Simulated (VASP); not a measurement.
# CsCl (Fm-3m) in VASP: a series of runs, part 2 of 2

VASP 6.6.1. The steps go on from the part before.

## 3. Single point, PBE

This run uses another cell than the first one, of 44.22 Å³/atom, 1.133 times its volume.

The input, INCAR:

```
SYSTEM = CsCl
  ALGO = Normal
  EDIFF = 1E-6
  ENCUT = 500
  GGA = PE
  GGA_COMPAT = .FALSE.
  ISIF = 2
  ISMEAR = 0
  LASPH = .TRUE.
  LCHARG = .TRUE.
  LELF = .TRUE.
  LREAL = .FALSE.
  LVHAR = .TRUE.
  LWAVE = .FALSE.
  NBANDS = 15
  NELM = 120
  PREC = Accurate
  SIGMA = 0.02
```

The input, KPOINTS:

```
k-points
0
G
  6 6 6
  0 0 0
```

The input, POSCAR:

```
CsCl
1.0
    0.0000000000      3.5362925198      3.5362925198
    3.5362925198      0.0000000000      3.5362925198
    3.5362925198      3.5362925198      0.0000000000
Cs Cl
1 1
Direct
    0.0000000000      0.0000000000      0.0000000000
    0.5000000000      0.5000000000      0.5000000000
```

Potentials or basis: VASP PAW PBE potentials, release 64 (Cs_sv, Cl).

Command:

```console
$ cat potpaw_PBE.64/Cs_sv/POTCAR potpaw_PBE.64/Cl/POTCAR > POTCAR
$ mpirun -np 1 vasp_std > vasp.out
```

OUTCAR:

```text
SYSTEM = CsCl
   EDIFF = 1E-6
   ENCUT = 500
   GGA = PE
   ISIF = 2
   ISMEAR = 0
   LASPH = .TRUE.
   LREAL = .FALSE.
   NELM = 120
   PREC = Accurate

 ion  position               nearest neighbor table
   1  0.000  0.000  0.000-
   2  0.500  0.500  0.500-

  LATTYP: Found a face centered cubic cell.
 ALAT       =     7.0725850396

  Lattice vectors:

 A1 = (   0.0000000000,   3.5362925198,   3.5362925198)
 A2 = (   3.5362925198,   0.0000000000,   3.5362925198)
 A3 = (   3.5362925198,   3.5362925198,   0.0000000000)

Analysis of symmetry for initial positions (statically):
[... 33 lines left out ...]
                                     Primitive cell

  volume of cell :      88.4453

  direct lattice vectors                    reciprocal lattice vectors
     0.000000000  3.536292520  3.536292520    -0.141391018  0.141391018  0.141391018
     3.536292520  0.000000000  3.536292520     0.141391018 -0.141391018  0.141391018
     3.536292520  3.536292520  0.000000000     0.141391018  0.141391018 -0.141391018

  length of vectors
     5.001072842  5.001072842  5.001072842     0.244896427  0.244896427  0.244896427

  position of ions in fractional coordinates (direct lattice)
     0.000000000  0.000000000  0.000000000
[... 129 lines left out ...]
      4      -7.4085      2.00000
      5      -7.4085      2.00000
      6      -1.6881      2.00000
      7      -1.6881      2.00000
      8      -1.6881      2.00000
      9       3.1565      0.00000
     10       5.3323      0.00000
     11       5.3323      0.00000
     12       5.3323      0.00000
     13       6.2247      0.00000
     14       6.2247      0.00000
[... 257 lines left out ...]
      2     -13.5522      2.00000
      3      -7.7247      2.00000
      4      -7.6131      2.00000
      5      -7.4669      2.00000
      6      -1.9564      2.00000
      7      -1.7134      2.00000
      8      -1.7020      2.00000
      9       4.4723      0.00000
     10       6.0145      0.00000
     11       6.0899      0.00000
     12       7.5599      0.00000
     13       7.8224      0.00000
     14       8.4176      0.00000
     15       9.3673      0.00000

------------------------ aborting loop because EDIFF is reached ----------------------------------------

  FORCE on cell =-STRESS in cart. coord.  units (eV):
  Direction    XX          YY          ZZ          XY          YZ          ZX
  --------------------------------------------------------------------------------------
  -------------------------------------------------------------------------------------
  Total        0.0129435      0.0129435      0.0129435      0.0000000     -0.0000000      0.0000000
  in kB        0.2344706      0.2344706      0.2344706      0.0000000     -0.0000000      0.0000000
  external PRESSURE =       0.2344706 kB  Pullay stress =       0.0000000 kB

 VOLUME and BASIS-vectors are now :
 -----------------------------------------------------------------------------
  energy-cutoff  :      500.00
  volume of cell :       88.45
      direct lattice vectors                 reciprocal lattice vectors
     0.000000000  3.536292520  3.536292520    -0.141391018  0.141391018  0.141391018
     3.536292520  0.000000000  3.536292520     0.141391018 -0.141391018  0.141391018
     3.536292520  3.536292520  0.000000000     0.141391018  0.141391018 -0.141391018

 POSITION                                       TOTAL-FORCE (eV/Angst)
 -----------------------------------------------------------------------------------
      0.00000      0.00000      0.00000        -0.000000     -0.000000      0.000000
      3.53629      3.53629      3.53629         0.000000      0.000000      0.000000
 -----------------------------------------------------------------------------------
    total drift:                                0.000000      0.000000      0.000000

  FREE ENERGIE OF THE ION-ELECTRON SYSTEM (eV)
  ---------------------------------------------------
  free  energy   TOTEN  =        -6.6371988821 eV

  energy  without entropy=       -6.6371988821  energy(sigma->0) =       -6.63719888
```

OSZICAR:

```text
N       E                     dE             d eps       ncg     rms          rms(c)
DAV:   1     0.917955460103E+02    0.91796E+02   -0.62792E+03   480   0.858E+02
DAV:   2     0.872621695800E+00   -0.90923E+02   -0.83085E+02   698   0.153E+02
DAV:   3    -0.701283443996E+01   -0.78855E+01   -0.78586E+01   585   0.500E+01
DAV:   4    -0.709221307237E+01   -0.79379E-01   -0.79366E-01   578   0.615E+00
DAV:   5    -0.709326967043E+01   -0.10566E-02   -0.10566E-02   634   0.719E-01    0.247E+00
DAV:   6    -0.665226553990E+01    0.44100E+00   -0.60544E-01   571   0.384E+00    0.179E+00
DAV:   7    -0.661848155151E+01    0.33784E-01   -0.17392E-01   606   0.198E+00    0.116E+00
DAV:   8    -0.663420730582E+01   -0.15726E-01   -0.18908E-02   487   0.877E-01    0.204E-01
DAV:   9    -0.663627357602E+01   -0.20663E-02   -0.44381E-03   585   0.334E-01    0.134E-01
DAV:  10    -0.663715218422E+01   -0.87861E-03   -0.72796E-04   494   0.178E-01    0.276E-02
DAV:  11    -0.663718858377E+01   -0.36400E-04   -0.54634E-05   585   0.459E-02    0.100E-02
DAV:  12    -0.663719877916E+01   -0.10195E-04   -0.16782E-05   494   0.269E-02    0.325E-03
DAV:  13    -0.663719888211E+01   -0.10295E-06   -0.18837E-07   513   0.305E-03
   1 F= -.66371989E+01 E0= -.66371989E+01  d E =-.167998E-20
```

Wall time 36 s (1 thread of Intel Xeon 8259CL, shared host); peak memory 0.21 GiB.

Results:

```
Free energy            : -6.6372 eV
Pressure               : 0.0 GPa
Band gap on the k mesh : 4.84 eV, indirect (least direct gap 4.84 eV)
```

Levels at points of the mesh, in eV from the valence-band top:
| k point | band 4 | band 5 | band 6 | band 7 | band 8 | band 9 | band 10 | band 11 | band 12 | band 13 |
| --- | --- | --- | --- | --- | --- | --- | --- | --- | --- | --- |
| (0.00, 0.00, 0.00) | -5.73 | -5.73 | -0.01 | -0.01 | -0.01 | 4.84 | 7.01 | 7.01 | 7.01 | 7.90 |
| (0.50, 0.00, 0.00) | -5.74 | -5.74 | -0.60 | -0.33 | -0.33 | 6.87 | 7.70 | 8.62 | 8.62 | 10.37 |
| (0.50, 0.50, 0.00) | -5.88 | -5.88 | -0.03 | 0.00 | 0.00 | 5.53 | 7.24 | 8.87 | 9.05 | 9.62 |

Caveat: spin-orbit coupling is left out, which moves the levels of the heavy elements.

## 4. Single point, PBE

This run uses another cell than the first one, of 44.22 Å³/atom, 1.133 times its volume.

The input, INCAR:

```
ALGO = Normal
EDIFF = 1E-6
ENCUT = 500
GGA = PE
GGA_COMPAT = F
ISIF = 2
ISMEAR = 0
LASPH = T
LCHARG = F
LREAL = F
LWAVE = F
NBANDS = 15
NELM = 120
PREC = Accurate
SIGMA = 0.02
```

The input, KPOINTS:

```
k-points
0
Gamma
  6 6 6
```

POSCAR is that of step 3.

Command:

```console
$ cat potpaw_PBE.64/Cs_sv/POTCAR potpaw_PBE.64/Cl/POTCAR > POTCAR
$ mpirun -np 1 vasp_std > vasp.out
```

It took 32 s on 1 thread of Intel Xeon 8259CL, shared host; peak memory 0.2 GiB.

It converged, with:

- Free energy: -6.6372 eV
- Pressure: 0.0 GPa
- Band gap on the k mesh: 4.84 eV, indirect (least direct gap 4.84 eV)

Levels at points of the mesh, in eV from the valence-band top:
```csv
k point,band 5,band 6,band 7,band 8,band 9,band 10,band 11,band 12
"(0.00, 0.00, 0.00)",-5.73,-0.01,-0.01,-0.01,4.84,7.01,7.01,7.01
"(0.50, 0.00, 0.00)",-5.74,-0.60,-0.33,-0.33,6.87,7.70,8.62,8.62
"(0.50, 0.50, 0.00)",-5.88,-0.03,0.00,0.00,5.53,7.24,8.87,9.05
```

Caveat: spin-orbit coupling is left out, which moves the levels of the heavy elements. PBE gaps usually lie below the measured ones, often by a third to a half.
